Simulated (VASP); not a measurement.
# Al2Cu (I4/mmm) in VASP: a series of runs

Runs on Al2Cu. Level: r2SCAN. Tasks: single point.

Everything below comes from runs of VASP 6.6.1. Logs are shortened: lines on timing, memory, paths and dates and some standing lists are left out, and cuts for length are marked.

## (1) The cell of the first run

It takes space group I4/mmm (No. 139, tetragonal). The conventional cell has a = 4.055 Å, b = 4.055 Å, c = 5.562 Å, α = 90.00°, β = 90.00°, γ = 90.00°. Within 3.2 Å of Al (site symmetry -4m2) lie 4 Cu at 2.46 Å and 6 Al at 2.78 to 2.87 Å. Within 3.2 Å of Cu (site symmetry 4/mmm) lie 8 Al at 2.46 Å.

## (2) Single point, r2SCAN (strain +0.000 along x and y, -0.030 along z)

POSCAR reads:

```
Al2Cu
1.0
   -2.0273575168      2.0273575168      2.7809778880
    2.0273575168     -2.0273575168      2.7809778880
    2.0273575168      2.0273575168     -2.7809778880
Al Cu
2 1
Direct
    0.7500000000      0.2500000000      0.5000000000
    0.2500000000      0.7500000000      0.5000000000
    0.5000000000      0.5000000000      0.0000000000
```

INCAR.step1 reads:

```
SYSTEM = Al2Cu
PREC     = Accurate       ! precision mode
ENCUT    = 520            ! plane-wave cutoff, eV
ISMEAR   = 0              ! smearing method
SIGMA    = 0.15           ! smearing width, eV
LREAL    = .FALSE.        ! projectors in reciprocal space
LASPH    = .TRUE.         ! aspherical terms in the spheres
NELM     = 60             ! most SCF steps
NBANDS   = 16             ! bands
GGA      = PE             ! functional
ALGO     = Normal         ! electronic algorithm
EDIFF    = 1E-4           ! SCF threshold, eV
LWAVE    = .TRUE.         ! write WAVECAR
LCHARG   = .FALSE.        ! write CHGCAR
```

INCAR.step2 reads:

```
SYSTEM = Al2Cu
PREC     = Accurate       ! precision mode
ENCUT    = 520            ! plane-wave cutoff, eV
EDIFF    = 1E-7           ! SCF threshold, eV
ISMEAR   = 0              ! smearing method
SIGMA    = 0.15           ! smearing width, eV
LREAL    = .FALSE.        ! projectors in reciprocal space
LASPH    = .TRUE.         ! aspherical terms in the spheres
NELM     = 60             ! most SCF steps
ALGO     = Normal         ! electronic algorithm
ISIF     = 2              ! what is computed and relaxed
LWAVE    = .FALSE.        ! write WAVECAR
LCHARG   = .FALSE.        ! write CHGCAR
METAGGA  = R2SCAN         ! meta-GGA
LMIXTAU  = .TRUE.       
NBANDS   = 16             ! bands
ISTART   = 1
```

KPOINTS reads:

```
regular mesh
0
G
  16 16 16
  0 0 0
```

Potentials or basis: VASP PAW PBE potentials, release 64 (Al, Cu).

Command:

```
> cat potpaw_PBE.64/Al/POTCAR potpaw_PBE.64/Cu/POTCAR > POTCAR
> cp INCAR.step1 INCAR
> mpirun -np 1 vasp_std > vasp.out
> cp INCAR.step2 INCAR
> mpirun -np 1 vasp_std > vasp.out
```

OUTCAR:

```text
SYSTEM = Al2Cu
   PREC = Accurate
   ENCUT = 520
   EDIFF = 1E-7
   ISMEAR = 0
   LREAL = .FALSE.
   LASPH = .TRUE.
   NELM = 60
   ISIF = 2
   METAGGA = R2SCAN
   ISTART = 1

 ion  position               nearest neighbor table
   1  0.750  0.250  0.500-   3 2.46   3 2.46   3 2.46   3 2.46   2 2.78   2 2.78   2 2.87   2 2.87
                             2 2.87   2 2.87
   2  0.250  0.750  0.500-   3 2.46   3 2.46   3 2.46   3 2.46   1 2.78   1 2.78   1 2.87   1 2.87
                             1 2.87   1 2.87
   3  0.500  0.500  0.000-   2 2.46   1 2.46   1 2.46   2 2.46   1 2.46   2 2.46   2 2.46   1 2.46

  LATTYP: Found a body centered tetragonal cell.
 ALAT       =     4.0547150336
 C/A-ratio  =     1.3717254431

  Lattice vectors:

 A1 = (  -2.0273575168,   2.0273575168,   2.7809778880)
 A2 = (   2.0273575168,  -2.0273575168,   2.7809778880)
 A3 = (   2.0273575168,   2.0273575168,  -2.7809778880)

Analysis of symmetry for initial positions (statically):
=====================================================================
 Subroutine PRICEL returns:
 Original cell was already a primitive cell.

 Routine SETGRP: Setting up the symmetry group for a
 body centered tetragonal supercell.

 Subroutine GETGRP returns: Found 16 space group operations
 (whereof 16 operations were pure point group operations)
 out of a pool of 16 trial point group operations.

The static configuration has the point symmetry D_4h.

Analysis of symmetry for dynamics (positions and initial velocities):
=====================================================================
 Subroutine PRICEL returns:
 Original cell was already a primitive cell.

 Routine SETGRP: Setting up the symmetry group for a
 body centered tetragonal supercell.

 Subroutine GETGRP returns: Found 16 space group operations
 (whereof 16 operations were pure point group operations)
 out of a pool of 16 trial point group operations.

The dynamic configuration has the point symmetry D_4h.

 Subroutine INISYM returns: Found 16 space group operations
 (whereof 16 operations are pure point group operations),
 and found     1 'primitive' translations

----------------------------------------------------------------------------------------

                                     Primitive cell

  volume of cell :      45.7213

  direct lattice vectors                    reciprocal lattice vectors
    -2.027357517  2.027357517  2.780977888     0.000000000  0.246626456  0.179792871
     2.027357517 -2.027357517  2.780977888     0.246626456  0.000000000  0.179792871
     2.027357517  2.027357517 -2.780977888     0.246626456  0.246626456  0.000000000

  length of vectors
     3.994270273  3.994270273  3.994270273     0.305204989  0.305204989  0.348782479

  position of ions in fractional coordinates (direct lattice)
     0.750000000  0.250000000  0.500000000
     0.250000000  0.750000000  0.500000000
     0.500000000  0.500000000  0.000000000

  ion indices of the primitive-cell ions
   primitive index   ion index
                 1           1
                 2           2
                 3           3

----------------------------------------------------------------------------------------

 KPOINTS: regular mesh

Automatic generation of k-mesh.
 Grid dimensions read from file:
 generate k-points for:   16   16   16

 Generating k-lattice:

  Cartesian coordinates                     Fractional coordinates (reciprocal lattice)
     0.000000000  0.015414154  0.011237054     0.062500000  0.000000000  0.000000000
     0.015414154  0.000000000  0.011237054     0.000000000  0.062500000  0.000000000
     0.015414154  0.015414154  0.000000000     0.000000000  0.000000000  0.062500000

  Length of vectors
     0.019075312  0.019075312  0.021798905

  Shift w.r.t. Gamma in fractional coordinates (k-lattice)
     0.000000000  0.000000000  0.000000000

 Subroutine IBZKPT returns following result:
 ===========================================

 Found    349 irreducible k-points:

 Following reciprocal coordinates:
            Coordinates               Weight
  0.000000  0.000000  0.000000      1.000000
  0.062500  0.000000  0.000000      8.000000
  0.125000  0.000000  0.000000      8.000000
  0.187500  0.000000  0.000000      8.000000
  0.250000  0.000000  0.000000      8.000000
  0.312500  0.000000  0.000000      8.000000
[... 16 lines left out ...]
 -0.125000  0.062500  0.000000     16.000000
 -0.062500  0.062500  0.000000      4.000000
 [... further k-points ...]
   k-points           NKPTS =    349   k-points in BZ     NKDIM =    349   number of bands    NBANDS=     16
   number of dos      NEDOS =    301   number of ions     NIONS =      3
   total plane-waves  NPLWV =  27000
   dimension x,y,z NGX =    30 NGY =   30 NGZ =   30
   dimension x,y,z NGXF=    60 NGYF=   60 NGZF=   60
   ions per type =               2   1
   NGX,Y,Z   is equivalent  to a cutoff of  12.49, 12.49, 12.49 a.u.
   NGXF,Y,Z  is equivalent  to a cutoff of  24.97, 24.97, 24.97 a.u.
 SYSTEM =  Al2Cu
   PREC   = accura    normal or accurate (medium, high low for compatibility)
   ISTART =      1    job   : 0-new  1-cont  2-samecut
   ICHARG =      0    charge: 1-file 2-atom 10-const
   ISPIN  =      1    spin polarized calculation?
   LNONCOLLINEAR =      F non collinear calculations
   LSORBIT =      F    spin-orbit coupling
   LASPH  =      T    aspherical Exc in radial PAW
   ENCUT  =  520.0 eV  38.22 Ry    6.18 a.u.   7.43  7.43  7.43*2*pi/ulx,y,z
   NELM   =     60;   NELMIN=  2; NELMDL=  0     # of ELM steps
   EDIFF  = 0.1E-06   stopping-criterion for ELM
   LREAL  =      F    real-space projection
   EDIFFG = 0.1E-05   stopping-criterion for IOM
   NSW    =      0    number of steps for IOM
   IBRION =     -1    ionic relax: 0-MD 1-quasi-New 2-CG
   NFREE  =      0    steps in history (QN), initial steepest desc. (CG)
   ISIF   =      2    stress and relaxation
   ISYM   =      2    0-nonsym 1-usesym 2-fastsym
   POTIM  = 0.5000    time-step for ionic-motion
   TEBEG  =    0.0;   TEEND  =   0.0 temperature during run
   PSTRESS=    0.0 pullay stress
   NELECT =      17.0000    total number of electrons
   NUPDOWN=      -1.0000    fix difference up-down
   EMIN   =  10.00;   EMAX   =-10.00  energy-range for DOS
   EFERMI =   0.00;   METHOD = LEGACY
   ISMEAR =     0;   SIGMA  =   0.15  broadening in eV -4-tet -1-fermi 0-gaus
   EFERMI_NEDOS =   21; number of points for ismear=-14 and -15
   IALGO  =     38    algorithm
   IMIX   =      4    mixing-type and parameters
     AMIX     =   0.40;   BMIX     =  1.00
     AMIX_MAG =   1.60;   BMIX_MAG =  1.00
  volume/ion in A,a.u.               =      15.24       102.85
  Fermi-wavevector in a.u.,A,eV,Ry     =   1.177204  2.224593 18.855080  1.385809
  Thomas-Fermi vector in A             =   2.313555
   LORBIT       =      0    0 simple, 1 ext, 2 COOP (PROOUT), +10 PAW based schemes
   METAGGA = R2SCAN    functional components
   LHFCALC =     F    Hartree Fock is set to
   AEXX    =    0.0000 exact exchange contribution
   IVDW    =     0    specifies the selected vdW correction
   LEPSILON=     F    determine dielectric tensor
   LRPA    =     F    only Hartree local field effects (RPA)
 non-spin polarized calculation
 Gauss-broadening in eV      SIGMA  =   0.15
  energy-cutoff  :      520.00
  volume of cell :       45.72
 maximum number of plane-waves:      1255
 NGX is ok and might be reduce to    30

 number of electron      17.0000011 magnetization

 Free energy of the ion-electron system (eV)
  ---------------------------------------------------
  ext. energy  EPLUGINS =         0.00000000
  ---------------------------------------------------
  free energy    TOTEN  =       -24.89518355 eV

  energy without entropy =      -24.88614513  energy(sigma->0) =      -24.89066434

 E-fermi :   7.3620     XC(G=0): -11.3648

 val. band max:        7.3567494786   @ k =  -0.1250  -0.1875   0.1250
 cond. band min:       7.3626093655   @ k =   0.3750   0.0625   0.0000
 fundamental gap:      0.0058598869
 Fermi energy:         7.3619757046

 k-point     1 :       0.0000    0.0000    0.0000
  band No.  band energies     occupation
      1      -3.6379      2.00000
      2       2.4638      2.00000
      3       2.4930      2.00000
      4       2.4931      2.00000
      5       3.0367      2.00000
      6       3.0965      2.00000
[... 8 lines left out ...]
     15      14.7598      0.00000
     16      15.0489      0.00000

 k-point     2 :       0.0625    0.0000    0.0000
  band No.  band energies     occupation
      1      -3.5810      2.00000
      2       2.4574      2.00000
      3       2.4914      2.00000
      4       2.5019      2.00000
      5       3.0347      2.00000
      6       3.0937      2.00000
[... 8 lines left out ...]
     15      14.2842      0.00000
     16      15.1085      0.00000

 k-point     3 :       0.1250    0.0000    0.0000
  band No.  band energies     occupation
      1      -3.4105      2.00000
      2       2.4094      2.00000
      3       2.5125      2.00000
      4       2.5262      2.00000
      5       3.0306      2.00000
      6       3.0870      2.00000
[... 8 lines left out ...]
     15      14.1421      0.00000
     16      14.7868      0.00000

 k-point     4 :       0.1875    0.0000    0.0000
  band No.  band energies     occupation
      1      -3.1283      2.00000
      2       2.3162      2.00000
      3       2.5488      2.00000
      4       2.5588      2.00000
      5       3.0305      2.00000
      6       3.0811      2.00000
[... 8 lines left out ...]
     15      14.2333      0.00000
     16      15.2822      0.00000
[... 324 lines left out ...]
 k-point    22 :      -0.1875    0.0625    0.0000
  band No.  band energies     occupation
      1      -3.1888      2.00000
      2       2.3536      2.00000
      3       2.5364      2.00000
      4       2.5574      2.00000
      5       3.0035      2.00000
      6       3.1004      2.00000
[... 8 lines left out ...]
     15      14.7605      0.00000
     16      15.2881      0.00000

 k-point    23 :      -0.1250    0.0625    0.0000
  band No.  band energies     occupation
      1      -3.4324      2.00000
      2       2.4306      2.00000
      3       2.5003      2.00000
      4       2.5261      2.00000
      5       3.0147      2.00000
      6       3.0997      2.00000
[... 8 lines left out ...]
     15      14.3734      0.00000
     16      15.3402      0.00000

 k-point    24 :      -0.0625    0.0625    0.0000
  band No.  band energies     occupation
      1      -3.5635      2.00000
      2       2.4729      2.00000
      3       2.4752      2.00000
      4       2.5057      2.00000
      5       3.0271      2.00000
      6       3.0984      2.00000
[... 8 lines left out ...]
     15      14.8499      0.00000
     16      15.3198      0.00000

 [... further k-points ...]

------------------------ aborting loop because EDIFF is reached ----------------------------------------

  FORCE on cell =-STRESS in cart. coord.  units (eV):
  Direction    XX          YY          ZZ          XY          YZ          ZX
  --------------------------------------------------------------------------------------
  -------------------------------------------------------------------------------------
  Total        0.6082907      0.6082907      1.7047722      0.0000000     -0.0000000      0.0000000
  in kB       21.3158940     21.3158940     59.7391061      0.0000000     -0.0000000      0.0000000
  external PRESSURE =      34.1236313 kB  Pullay stress =       0.0000000 kB

 VOLUME and BASIS-vectors are now :
 -----------------------------------------------------------------------------
  energy-cutoff  :      520.00
  volume of cell :       45.72
      direct lattice vectors                 reciprocal lattice vectors
    -2.027357517  2.027357517  2.780977888     0.000000000  0.246626456  0.179792871
     2.027357517 -2.027357517  2.780977888     0.246626456  0.000000000  0.179792871
     2.027357517  2.027357517 -2.780977888     0.246626456  0.246626456  0.000000000

 POSITION                                       TOTAL-FORCE (eV/Angst)
 -----------------------------------------------------------------------------------
      0.00000      2.02736      1.39049         0.000000      0.000000     -0.000000
      2.02736      0.00000      1.39049        -0.000000      0.000000      0.000000
      0.00000      0.00000      2.78098        -0.000000     -0.000000      0.000000
 -----------------------------------------------------------------------------------
    total drift:                                0.000000     -0.000000      0.000000

  FREE ENERGIE OF THE ION-ELECTRON SYSTEM (eV)
  ---------------------------------------------------
  free  energy   TOTEN  =       -24.8951835523 eV

  energy  without entropy=      -24.8861451283  energy(sigma->0) =      -24.89066434
```

Wall time 17 min (1 thread of Intel Xeon 6975P-C (Granite Rapids), shared host); peak memory 0.37 GiB.

What came out:

| Property | Result |
| --- | --- |
| Free energy | -24.8952 eV |
| Pressure | 3.4 GPa |
| Band gap on the k mesh | zero (an odd number of electrons rules out a gap without spin polarisation) |

Caveat: the cell differs from its parent crystal (strain +0.000 along x and y, -0.030 along z); the cell stands under pressure; the PAW data sets were made with another functional, which shifts forces and pressure a little.

## (3) Single point, r2SCAN (strain -0.015 along x and y, +0.000 along z)

POSCAR reads:

```
Al2Cu
1.0
   -1.9969471540      1.9969471540      2.8669875134
    1.9969471540     -1.9969471540      2.8669875134
    1.9969471540      1.9969471540     -2.8669875134
Al Cu
2 1
Direct
    0.7500000000      0.2500000000      0.5000000000
    0.2500000000      0.7500000000      0.5000000000
    0.5000000000      0.5000000000      0.0000000000
```

INCAR.step1 reads:

```
SYSTEM = Al2Cu
PREC = Accurate
ENCUT = 520
ISMEAR = 0
SIGMA = 0.15
LREAL = .False.
LASPH = .True.
NELM = 100
NBANDS = 16
GGA = PE
ALGO = Normal
EDIFF = 1E-4
LWAVE = .True.
LCHARG = .False.
```

INCAR.step2 reads:

```
SYSTEM = Al2Cu
PREC = Accurate
ENCUT = 520
EDIFF = 1E-6
ISMEAR = 0
SIGMA = 0.15
LREAL = .False.
LASPH = .True.
NELM = 100
ALGO = Normal
ISIF = 2
LWAVE = .False.
LCHARG = .False.
METAGGA = R2SCAN
LMIXTAU = .True.
NBANDS = 16
ISTART = 1
```

KPOINTS reads:

```
Automatic mesh
0
Gamma
  16 16 16
  0 0 0
```

Potentials or basis: VASP PAW PBE potentials, release 64 (Al, Cu).

Command:

```
> cat potpaw_PBE.64/Al/POTCAR potpaw_PBE.64/Cu/POTCAR > POTCAR
> cp INCAR.step1 INCAR
> mpirun -np 1 vasp_std > vasp.out
> cp INCAR.step2 INCAR
> mpirun -np 1 vasp_std > vasp.out
```

Wall time 16 min (1 thread of Intel Xeon 6975P-C (Granite Rapids), shared host); peak memory 0.37 GiB.

The run converged. Its results:

```
Free energy            : -24.9038 eV
Pressure               : 3.3 GPa
Band gap on the k mesh : zero (an odd number of electrons rules out a gap without spin polarisation)
```

Stress tensor (GPa, compression positive):
```
3.87 0.00 0.00
0.00 3.87 0.00
0.00 0.00 2.11
```

Levels at points of the mesh, in eV from the Fermi level:
| k point | band 6 | band 7 | band 8 | band 9 | band 10 | band 11 | band 12 | band 13 |
| --- | --- | --- | --- | --- | --- | --- | --- | --- |
| (0.00, 0.00, 0.00) | -4.28 | 2.96 | 3.08 | 3.08 | 3.17 | 3.17 | 3.35 | 5.48 |
| (0.50, 0.00, 0.00) | -4.21 | -4.19 | 0.54 | 0.69 | 3.13 | 3.24 | 4.53 | 5.14 |
| (0.50, 0.50, 0.00) | -4.12 | -3.97 | -2.28 | -2.16 | 0.64 | 1.73 | 9.57 | 11.53 |
| (0.50, 0.50, 0.50) | -4.10 | -4.03 | -2.11 | -2.11 | 0.84 | 1.82 | 9.56 | 11.89 |

Caveat: the cell differs from its parent crystal (strain -0.015 along x and y, +0.000 along z); the cell stands under pressure; the PAW data sets were made with another functional, which shifts forces and pressure a little.
